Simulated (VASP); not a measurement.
The system is ZnSe.

```xyz
2
Lattice="0.0000 2.8338 2.8338 2.8338 0.0000 2.8338 2.8338 2.8338 0.0000" Properties=species:S:1:pos:R:3 pbc="T T T"
Zn    0.0000    0.0000    0.0000
Se    4.2507    4.2507    4.2507
```

```yaml
Program: VASP 6.6.1
Task: relaxation of cell and atoms
Functional: LDA
Potentials_or_basis: VASP PAW LDA potentials, release 64 (Zn, Se)
Cutoff: 500 eV
k_mesh: 12 × 12 × 12
Occupations: fermi-dirac, width 0.05 eV
Spin: no spin polarisation
```

At the start: pressure -3.1 GPa; volume 22.76 Å³/atom.

**Question.** Where does the relaxation end?

**Answer.** Over 3 steps the energy falls by 10.8 meV/atom and the volume is 21.68 Å³/atom (-4.7 %); space group F-43m (No. 216, to 0.1 Å) before and after.

Step by step:
```csv
step,energy change (eV),largest force (eV/Å),pressure (GPa),volume (Å³)
1,0.0000,0.0000,-3.10,45.51
2,-0.0191,0.0000,1.17,42.68
3,-0.0216,0.0000,0.00,43.36
```

Final structure:
```
Zn Se
1.0
     0.00000    2.78846    2.78846
     2.78846    0.00000    2.78846
     2.78846    2.78846    0.00000
Zn Se
1 1
Direct
  0.00000 0.00000 0.00000
  0.75000 0.75000 0.75000
```

Run time: the LDA cell relaxation behind this (2 atoms in its input) took 99 s of wall time on one MPI rank of Intel Xeon (Emerald Rapids). The command was `mpirun -np 1 vasp_std > vasp.out`. The host was shared with other jobs, which can slow a run.
